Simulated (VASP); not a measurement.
# HfSiO4 (I4_1/amd) in VASP: notebook, part 2 of 2

VASP 6.6.1. The steps go on from the part before.

### 3 Single point, revPBE+D4

This run uses another cell than the first one, of 10.88 Å³/atom.

File INCAR:

```
SYSTEM = HfSiO4
PREC = Accurate
ENCUT = 520
EDIFF = 1E-7
ISMEAR = -1
SIGMA = 0.05
LREAL = .FALSE.
LASPH = .TRUE.
NELM = 80
ALGO = Normal
ISIF = 2
LWAVE = .FALSE.
LCHARG = .FALSE.
GGA = RE
IVDW = 13
NBANDS = 50
```

File KPOINTS:

```
regular mesh
0
G
  5 5 5
  0 0 0
```

File POSCAR:

```
HfSiO4
1.0
   -3.2975085161      3.2975085161      3.0025058906
    3.2975085161     -3.2975085161      3.0025058906
    3.2975085161      3.2975085161     -3.0025058906
Hf Si O
2 2 8
Direct
    0.0000000000      0.0000000000      0.0000000000
    0.7500000000      0.2500000000      0.5000000000
    0.5000000000      0.5000000000      0.0000000000
    0.2500000000      0.7500000000      0.5000000000
    0.6802022181      0.4948079245      0.8146057064
    0.2448079245      0.9302022181      0.3146057064
    0.6802022181      0.8655965117      0.1853942936
    0.6155965117      0.9302022181      0.6853942936
    0.0697977819      0.3844034883      0.3146057064
    0.5051920755      0.3197977819      0.1853942936
    0.0697977819      0.7551920755      0.6853942936
    0.1344034883      0.3197977819      0.8146057064
```

Potentials or basis: VASP PAW PBE potentials, release 64 (Hf_pv, Si, O).

Started as:

```bash
$ cat potpaw_PBE.64/Hf_pv/POTCAR potpaw_PBE.64/Si/POTCAR potpaw_PBE.64/O/POTCAR > POTCAR
$ mpirun -np 1 vasp_std > vasp.out
```

OUTCAR:

```text
SYSTEM = HfSiO4
   PREC = Accurate
   ENCUT = 520
   EDIFF = 1E-7
   ISMEAR = -1
   LREAL = .FALSE.
   LASPH = .TRUE.
   NELM = 80
   ISIF = 2
   GGA = RE
   IVDW = 13

 ion  position               nearest neighbor table
   1  0.000  0.000  0.000-   6 2.12   8 2.12   9 2.12  11 2.12   7 2.28  12 2.28  10 2.28   5 2.28
                             3 3.00   3 3.00   2 3.62   2 3.62   2 3.62   2 3.62
   2  0.750  0.250  0.500-   5 2.12   7 2.12  10 2.12  12 2.12   8 2.28   9 2.28  11 2.28   6 2.28
                             4 3.00   4 3.00   1 3.62   1 3.62   1 3.62   1 3.62
[... 1187 lines left out ...]
  energy-cutoff  :      520.00
  volume of cell :      130.59
      direct lattice vectors                 reciprocal lattice vectors
    -3.297508516  3.297508516  3.002505891     0.000000000  0.151629631  0.166527567
     3.297508516 -3.297508516  3.002505891     0.151629631  0.000000000  0.166527567
     3.297508516  3.297508516 -3.002505891     0.151629631  0.151629631  0.000000000

 POSITION                                       TOTAL-FORCE (eV/Angst)
 -----------------------------------------------------------------------------------
      0.00000      0.00000      0.00000        -0.000000      0.000000     -0.000000
      0.00000      3.29751      1.50125        -0.000000      0.000000     -0.000000
      0.00000      0.00000      3.00251        -0.000000      0.000000     -0.000000
      3.29751      0.00000      1.50125        -0.000000      0.000000     -0.000000
      2.07483      3.29751      1.08212        -0.111285      0.000000      0.111883
      3.29751     -1.22268      2.58337         0.000000     -0.111285      0.111883
      1.22268      0.00000      4.08462         0.111285      0.000000      0.111883
      3.29751      1.22268      2.58337         0.000000      0.111285      0.111883
      2.07483      0.00000      0.41914        -0.111285     -0.000000     -0.111883
      0.00000      1.22268      1.92039        -0.000000      0.111285     -0.111883
      4.52019      0.00000      0.41914         0.111285     -0.000000     -0.111883
      3.29751      2.07483     -1.08212        -0.000000     -0.111285     -0.111883
 -----------------------------------------------------------------------------------
    total drift:                                0.000000      0.000000     -0.000000

  FREE ENERGIE OF THE ION-ELECTRON SYSTEM (eV)
  ---------------------------------------------------
  free  energy   TOTEN  =      -109.1523831107 eV

  energy  without entropy=     -109.1523831107  energy(sigma->0) =     -109.15238311
```

OSZICAR:

```text
N       E                     dE             d eps       ncg     rms          rms(c)
DAV:   1     0.466873757491E+03    0.46687E+03   -0.42426E+04  1800   0.148E+03
DAV:   2    -0.909056517343E+02   -0.55778E+03   -0.54210E+03  2192   0.366E+02
DAV:   3    -0.120912372683E+03   -0.30007E+02   -0.29861E+02  2192   0.823E+01
DAV:   4    -0.121280008347E+03   -0.36764E+00   -0.36709E+00  2344   0.100E+01
DAV:   5    -0.121284636619E+03   -0.46283E-02   -0.46263E-02  2272   0.105E+00    0.704E+01
DAV:   6    -0.104432382301E+03    0.16852E+02   -0.66522E+01  2054   0.370E+01    0.571E+01
DAV:   7    -0.104453126271E+03   -0.20744E-01   -0.33097E+00  2280   0.835E+00    0.401E+01
DAV:   8    -0.104528944658E+03   -0.75818E-01   -0.67711E-01  2232   0.470E+00    0.114E+01
DAV:   9    -0.104477602230E+03    0.51342E-01   -0.22990E-01  2084   0.239E+00    0.266E+00
DAV:  10    -0.104479273344E+03   -0.16711E-02   -0.11762E-02  2304   0.581E-01    0.480E-01
DAV:  11    -0.104479187515E+03    0.85829E-04   -0.95608E-04  2190   0.158E-01    0.168E-01
DAV:  12    -0.104479424485E+03   -0.23697E-03   -0.23486E-04  2208   0.726E-02    0.442E-02
DAV:  13    -0.104479489172E+03   -0.64687E-04   -0.79245E-05  2240   0.435E-02    0.584E-02
DAV:  14    -0.104479491431E+03   -0.22584E-05   -0.56223E-06  2288   0.115E-02    0.735E-03
DAV:  15    -0.104479491988E+03   -0.55703E-06   -0.87385E-07  2128   0.445E-03    0.101E-03
DAV:  16    -0.104479492057E+03   -0.69487E-07   -0.41602E-08  1384   0.107E-03
   1 F= -.10915238E+03 E0= -.10915238E+03  d E =-.254335E-10
```

It took 4.3 min on 1 thread of Oxide Virtual Turin-like, shared host; peak memory 0.27 GiB.

What came out:

```
Free energy                : -109.1524 eV
Pressure                   : -1.9 GPa
Largest force              : 0.158 eV/Å
Band gap on the k mesh     : 5.40 eV (least direct gap 5.78 eV)
Dispersion energy per atom : -0.389 eV
```

Forces on the atoms (eV/Å):
```
Hf   0.000  0.000  0.000
Hf   0.000  0.000  0.000
Si   0.000  0.000  0.000
Si   0.000  0.000  0.000
O   -0.111  0.000  0.112
O    0.000 -0.111  0.112
O    0.111  0.000  0.112
O    0.000  0.111  0.112
O   -0.111  0.000 -0.112
O    0.000  0.111 -0.112
O    0.111  0.000 -0.112
O    0.000 -0.111 -0.112
```

Stress tensor (GPa, compression positive):
```
-1.99  0.00  0.00
 0.00 -1.99  0.00
 0.00  0.00 -1.75
```

Caveat: the PAW data sets were made with another functional, which shifts forces and pressure a little; spin-orbit coupling is left out, which moves the levels of the heavy elements.

### 4 Relaxation of cell and atoms, revPBE+D4

This run uses another cell than the first one, of 10.73 Å³/atom.

File INCAR:

```
PREC = Accurate
ENCUT = 600
EDIFF = 1E-6
ISMEAR = -1
SIGMA = 0.05
LREAL = False
LASPH = True
NELM = 80
ALGO = Normal
ISIF = 3
LWAVE = False
LCHARG = False
GGA = RE
IVDW = 13
IBRION = 2
NSW = 60
EDIFFG = -0.01
```

File KPOINTS:

```
Automatic mesh
0
Gamma
  5 5 5
```

File POSCAR:

```
HfSiO4
1.0
   -3.2862500000      3.2862500000      2.9816000000
    3.2862500000     -3.2862500000      2.9816000000
    3.2862500000      3.2862500000     -2.9816000000
Hf Si O
2 2 8
Direct
    0.0000000000      0.0000000000      0.0000000000
    0.7500000000      0.2500000000      0.5000000000
    0.5000000000      0.5000000000      0.0000000000
    0.2500000000      0.7500000000      0.5000000000
    0.6802000000      0.4957000000      0.8155000000
    0.2457000000      0.9302000000      0.3155000000
    0.6802000000      0.8647000000      0.1845000000
    0.6147000000      0.9302000000      0.6845000000
    0.0698000000      0.3853000000      0.3155000000
    0.5043000000      0.3198000000      0.1845000000
    0.0698000000      0.7543000000      0.6845000000
    0.1353000000      0.3198000000      0.8155000000
```

Started as:

```bash
$ cat potpaw_PBE.64/Hf_pv/POTCAR potpaw_PBE.64/Si/POTCAR potpaw_PBE.64/O/POTCAR > POTCAR
$ mpirun -np 1 vasp_std > vasp.out
```

It took 21 min on 1 thread of Oxide Virtual Turin-like, shared host; peak memory 0.36 GiB.

Results (log left out):

```yaml
Free_energy: -109.1900 eV
Relaxed_volume: 10.77 Å³/atom
Relaxed_cell: a = 5.526 Å, b = 5.526 Å, c = 5.526 Å, α = 107.09°, β = 107.09°, γ = 114.36°
Space_group_after_relaxing_to_0.1_Å: I4_1/amd (No. 141)
Energy_gained_by_relaxing: 2.0 meV/atom
Ionic_steps: 11
Pressure_after_relaxing: 0.0 GPa
Band_gap_on_the_k_mesh: 5.48 eV (least direct gap 5.87 eV)
Dispersion_energy_per_atom: -0.395 eV
```

Step by step:
```
step  energy change (eV)  largest force (eV/Å)  pressure (GPa)  volume (Å³)
   1              0.0000                0.5431            1.66       128.80
   2              0.0684                0.9980           -4.16       130.88
   3             -0.0229                0.0200           -0.40       129.48
   4             -0.0229                0.0258           -0.37       129.47
   5             -0.0240                0.0235            0.23       129.07
   6             -0.0240                0.0228            0.19       129.10
   7             -0.0242                0.0155           -0.08       129.20
   8             -0.0242                0.0156           -0.05       129.20
   9             -0.0243                0.0165            0.03       129.17
  10             -0.0243                0.0120            0.03       129.18
  11             -0.0243                0.0010           -0.03       129.19
```

Final structure:
```
CELL_PARAMETERS angstrom
-3.28374 3.28374 2.99530
3.28374 -3.28374 2.99530
3.28374 3.28374 -2.99530
ATOMIC_POSITIONS crystal
Hf 0.00000 0.00000 0.00000
Hf 0.75000 0.25000 0.50000
Si 0.50000 0.50000 0.00000
Si 0.25000 0.75000 0.50000
O 0.68066 0.49476 0.81410
O 0.24476 0.93066 0.31410
O 0.68066 0.86656 0.18590
O 0.61656 0.93066 0.68590
O 0.06934 0.38344 0.31410
O 0.50524 0.31934 0.18590
O 0.06934 0.75524 0.68590
O 0.13344 0.31934 0.81410
```

Levels at points of the mesh, in eV from the valence-band top:
| k point | band 34 | band 35 | band 36 | band 37 | band 38 | band 39 | band 40 | band 41 | band 42 | band 43 |
| --- | --- | --- | --- | --- | --- | --- | --- | --- | --- | --- |
| (0.00, 0.00, 0.00) | -0.67 | -0.57 | -0.57 | -0.56 | 0.00 | 5.88 | 6.16 | 6.26 | 6.26 | 6.26 |

Caveat: the PAW data sets were made with another functional, which shifts forces and pressure a little; spin-orbit coupling is left out, which moves the levels of the heavy elements. A k mesh can miss the band edges.

### 5 Single point, PBEsol

This run uses another cell than the first one, of 10.77 Å³/atom.

File INCAR:

```
SYSTEM = HfSiO4
ALGO = Normal
EDIFF = 1E-6
ENCUT = 600
GGA = PS
GGA_COMPAT = .FALSE.
ISIF = 2
ISMEAR = -1
LASPH = .TRUE.
LCHARG = .TRUE.
LELF = .TRUE.
LREAL = .FALSE.
LVHAR = .TRUE.
LWAVE = .FALSE.
NBANDS = 50
NELM = 120
PREC = Accurate
SIGMA = 0.05
```

File KPOINTS:

```
k-points
0
G
  6 6 6
  0 0 0
```

File POSCAR:

```
HfSiO4
1.0
   -3.2909132668      3.2909132668      2.9829768003
    3.2909132668     -3.2909132668      2.9829768003
    3.2909132668      3.2909132668     -2.9829768003
Hf Si O
2 2 8
Direct
    0.0000000000      0.0000000000      0.0000000000
    0.7500000000      0.2500000000      0.5000000000
    0.5000000000      0.5000000000      0.0000000000
    0.2500000000      0.7500000000      0.5000000000
    0.6818120240      0.4969789002      0.8151668762
    0.2469789002      0.9318120240      0.3151668762
    0.6818120240      0.8666451478      0.1848331238
    0.6166451478      0.9318120240      0.6848331238
    0.0681879760      0.3833548522      0.3151668762
    0.5030210998      0.3181879760      0.1848331238
    0.0681879760      0.7530210998      0.6848331238
    0.1333548522      0.3181879760      0.8151668762
```

Started as:

```bash
$ cat potpaw_PBE.64/Hf_pv/POTCAR potpaw_PBE.64/Si/POTCAR potpaw_PBE.64/O/POTCAR > POTCAR
$ mpirun -np 1 vasp_std > vasp.out
```

Run time: 7.4 min. Hardware: 1 thread of Oxide Virtual Turin-like, shared host; peak memory 0.39 GiB.

It converged, with:

```yaml
Free_energy: -113.4731 eV
Pressure: -1.6 GPa
Largest_force: 0.228 eV/Å
Band_gap_on_the_k_mesh: 5.34 eV (least direct gap 5.70 eV)
```

Forces on the atoms (eV/Å):
```
Hf   0.000  0.000  0.000
Hf   0.000  0.000  0.000
Si   0.000  0.000  0.000
Si   0.000  0.000  0.000
O   -0.158  0.000  0.165
O    0.000 -0.158  0.165
O    0.158  0.000  0.165
O    0.000  0.158  0.165
O   -0.158  0.000 -0.165
O    0.000  0.158 -0.165
O    0.158  0.000 -0.165
O    0.000 -0.158 -0.165
```

Stress tensor (GPa, compression positive):
```
-1.73  0.00  0.00
 0.00 -1.73  0.00
 0.00  0.00 -1.23
```

Levels at points of the mesh, in eV from the valence-band top:
| k point | band 35 | band 36 | band 37 | band 38 | band 39 | band 40 | band 41 | band 42 |
| --- | --- | --- | --- | --- | --- | --- | --- | --- |
| (0.00, 0.00, 0.00) | -0.58 | -0.58 | -0.55 | 0.00 | 5.73 | 6.00 | 6.06 | 6.18 |
| (0.50, 0.00, 0.00) | -0.97 | -0.83 | -0.26 | -0.20 | 5.62 | 5.77 | 6.55 | 6.73 |
| (0.50, 0.50, 0.00) | -0.93 | -0.93 | -0.61 | -0.61 | 5.34 | 5.34 | 6.47 | 6.47 |
| (0.50, 0.50, 0.50) | -1.11 | -1.11 | -0.88 | -0.88 | 6.24 | 6.24 | 6.52 | 6.52 |

Caveat: the PAW data sets were made with another functional, which shifts forces and pressure a little; spin-orbit coupling is left out, which moves the levels of the heavy elements. As with any semilocal functional, this PBEsol gap is likely too small.

### 6 Overview

```csv
task,level,cell,k mesh,cutoff (eV),gap on the mesh (eV),pressure (GPa),largest force (eV/Å)
single point,BLYP+D3(BJ),"a = 5.555 Å, angles 107.1, 107.1, 114.4°, 12 atoms, atomic positions A",6 × 6 × 6,520,5.34,-0.8,0.24
single point,revPBE+D4,"a = 5.546 Å, angles 107.0, 107.0, 114.4°, 12 atoms, atomic positions B",5 × 5 × 5,520,5.40,-1.9,0.16
relaxation of cell and atoms,revPBE+D4,"relaxed from a = 5.522 Å, angles 107.0, 107.0, 114.6°, 12 atoms, atomic positions C",5 × 5 × 5,600,5.48,0.0,-
single point,PBEsol,"a = 5.528 Å, angles 106.9, 106.9, 114.7°, 12 atoms, atomic positions D",6 × 6 × 6,600,5.34,-1.6,0.23
```

Alike in all rows: potentials or basis VASP PAW PBE potentials, release 64 (Hf_pv, Si, O); no spin polarisation; smearing fermi-dirac 0.05 eV.

Caveats: the PAW data sets were made with another functional, which shifts forces and pressure a little; spin-orbit coupling is left out, which moves the levels of the heavy elements.

Total energies depend on the potentials used, so only differences within one code and one set of settings carry meaning.
